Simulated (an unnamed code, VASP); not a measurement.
**CuO: VASP beside the unnamed code**

File INCAR:

```
SYSTEM = CuO
PREC = Accurate
ENCUT = 820
EDIFF = 1E-6
ISMEAR = 0
SIGMA = 0.1
LREAL = .False.
LASPH = .True.
NELM = 120
ALGO = Normal
ISIF = 2
LWAVE = .False.
LCHARG = .False.
GGA = PS
NBANDS = 33
GGA_COMPAT = .False.
```

KPOINTS

```
Automatic mesh
0
Gamma
  8 8 6
  0 0 0
```

File POSCAR:

```
CuO
1.0
    1.9909680000     -2.1535500000      0.0000000000
    1.9909680000      2.1535500000      0.0000000000
    0.0000000000      0.0000000000      5.1559280000
Cu O
2 2
Direct
    0.0000000000      0.5000000000      0.0000000000
    0.5000000000      0.0000000000      0.5000000000
    0.5000000000      0.5000000000      0.2500000000
    0.5000000000      0.5000000000      0.7500000000
```

Input for the unnamed code:

```yaml
crystal:
  lattice:
    - [1.990968, -2.15355, 0.0]
    - [1.990968, 2.15355, 0.0]
    - [0.0, 0.0, 5.155928]
  atoms:
    - { symbol: Cu, position: [0.0, 0.5, 0.0] }
    - { symbol: Cu, position: [0.5, 0.0, 0.5] }
    - { symbol: O, position: [0.5, 0.5, 0.25] }
    - { symbol: O, position: [0.5, 0.5, 0.75] }
basis:
  ecutwfc: 420
kpoints:
  mp_grid: { grid: [8, 8, 6] }
hamiltonian:
  xc: pbesol
scf:
  occupations: { method: gaussian, width: 0.1 }
output:
  forces: true
  stress: true
  eigenvalues: true
```

Alike in both runs: task single point; functional PBEsol; k mesh 8 × 8 × 6; occupations gaussian, width 0.1 eV; no spin polarisation.

```csv
,VASP,unnamed code
version,VASP 6.6.1,unnamed code
potentials or method,"VASP PAW PBE potentials, release 64 (Cu_sv_GW, O)","scalar-relativistic, plane waves, PAW"
plane-wave cutoff (eV),820,420
valence electrons in the cell,50,50
```

```tsv
	VASP	unnamed code	unnamed code less VASP
gap on the k mesh at the Fermi level (eV)	none	none	-
pressure (GPa)	-6.9	-6.1	+0.77
traceless stress, the component that is largest in VASP (GPa)	1.44	1.47	+0.029
```

VASP's potentials were made for PBE, not for PBEsol. A gap of «none» marks a metal or a gap that the smearing closes.

How long it took:

- unnamed code: 6.7 s of wall time on 1 thread of an Arm Neoverse V1, started by `dft run input.yaml --threads 1 --pin off --max-ram 2560MiB --backend cpu --events-out ev --progress --plain --runs-dir out`.

Each time is that of a single run on a host shared with other jobs, which can slow it. A time includes anything else that the run computed. The unnamed code was a development build. These times show the scale of the cost.
